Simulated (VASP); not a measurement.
Wanted: the native input for a VASP 6.6.1 run.

```yaml
Task: single point
Functional: LDA
Potentials_or_basis: VASP PAW LDA potentials, release 64 (Fe, W_sv)
Cutoff: 520 eV
k_mesh: 6 × 6 × 6
Occupations: fermi-dirac, width 0.05 eV
Spin: collinear spin, ferromagnetic start
Starting_moments: "[3.5, 3.5, 3.5, 0.0] μB"
Dipole_correction: no
Further_INCAR_settings: ALGO = Normal; EDIFF = 1e-06; NBANDS = 31
```

The structure of Fe3W lies in POSCAR:

```
Fe3W
1.0
    3.6335800000      0.0000000000      0.0000000000
    0.0000000000      3.6335800000      0.0000000000
    0.0000000000      0.0000000000      3.6335800000
Fe W
3 1
Direct
    0.0000000000      0.5000000000      0.5000000000
    0.5000000000      0.0000000000      0.5550421348
    0.5000000000      0.5000000000      0.0000000000
    0.0000000000      0.0000000000      0.0000000000
```

These files were run (other wordings do the same):

INCAR

```
SYSTEM = Fe3W
PREC = Accurate ; ENCUT = 520
EDIFF = 1E-6 ; ISMEAR = -1
SIGMA = 0.05 ; LREAL = .FALSE.
LASPH = .TRUE. ; NELM = 150
ALGO = Normal ; ISIF = 2
LWAVE = .FALSE. ; LCHARG = .TRUE.
ISPIN = 2 ; MAGMOM = 3.5 3.5 3.5 0
LORBIT = 11 ; LMAXMIX = 4
GGA = CA ; LELF = .TRUE.
LVHAR = .TRUE. ; NBANDS = 31
```

KPOINTS

```
Automatic mesh
0
G
  6 6 6
  0 0 0
```

Potentials or basis: VASP PAW LDA potentials, release 64 (Fe, W_sv).

Launch:

```sh
$ cat potpaw_LDA.64/Fe/POTCAR potpaw_LDA.64/W_sv/POTCAR > POTCAR
$ mpirun -np 1 vasp_std > vasp.out
```

It gave:

```json
{
  "Pressure": "-19.7 GPa",
  "Largest force": "1.367 eV/Å",
  "Net moment": "1.16 μB per cell",
  "Site moments": "Fe +0.63, +0.27, +0.37; W -0.13 μB",
  "Valence electrons inside the program's atomic spheres": "Fe 7.43, 7.49, 7.46; W 12.11"
}
```

Caveat: the cell stands under tension; forces of over 1 eV/Å act on the atoms, so gaps and moduli don't describe the material at rest.

It took 6.3 min on 1 thread of Intel Xeon 8259CL (shared host), peak memory 0.26 GiB.
